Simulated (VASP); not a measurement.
Input of a VASP 6.6.1 run:

The input POSCAR:

```
Rb
1.0
   -2.9018470000      2.8693060000      2.7765070000
    2.9545430000     -2.8932210000      2.8593930000
    2.9098850000      2.9012590000     -2.8023810000
Rb
1
Direct
   -0.0056280000      0.0025700000     -0.0038240000
```

File INCAR.step1:

```
SYSTEM = Rb
ALGO = Normal
EDIFF = 1E-4
ENCUT = 520
GGA = PE
ISMEAR = 0
LASPH = .TRUE.
LCHARG = .FALSE.
LREAL = .FALSE.
LWAVE = .TRUE.
NBANDS = 10
NELM = 60
PREC = Accurate
SIGMA = 0.1
```

The input INCAR.step2:

```
SYSTEM = Rb
ALGO = Normal
EDIFF = 1E-6
ENCUT = 520
ISIF = 2
ISMEAR = 0
ISTART = 1
LASPH = .TRUE.
LCHARG = .FALSE.
LMIXTAU = .TRUE.
LREAL = .FALSE.
LWAVE = .FALSE.
METAGGA = R2SCAN
NBANDS = 10
NELM = 60
PREC = Accurate
SIGMA = 0.1
```

KPOINTS

```
k-points
0
G
  5 5 5
  0 0 0
```

Potentials or basis: VASP PAW PBE potentials, release 64 (Rb_sv).

The run is started by

```bash
$ cat potpaw_PBE.64/Rb_sv/POTCAR > POTCAR
$ cp INCAR.step1 INCAR
$ mpirun -np 1 vasp_std > vasp.out
$ cp INCAR.step2 INCAR
$ mpirun -np 1 vasp_std > vasp.out
```

**Question.** What does it give for the band gap on the k mesh?

**Answer.** Zero (an odd number of electrons rules out a gap without spin polarisation).

**Question.** Estimate the pressure.

**Answer.** 0.0 GPa.

Stress tensor (GPa, compression positive):
```
 0.09 -0.01 -0.04
-0.01 -0.04  0.02
-0.04  0.02 -0.13
```

Caveat: the PAW data sets were made with another functional, which shifts forces and pressure a little.

Cost: the r2SCAN single point behind this needed 2.2 min of wall time on one MPI rank of Intel Xeon Platinum 8559C (Emerald Rapids). The host was shared with other jobs.
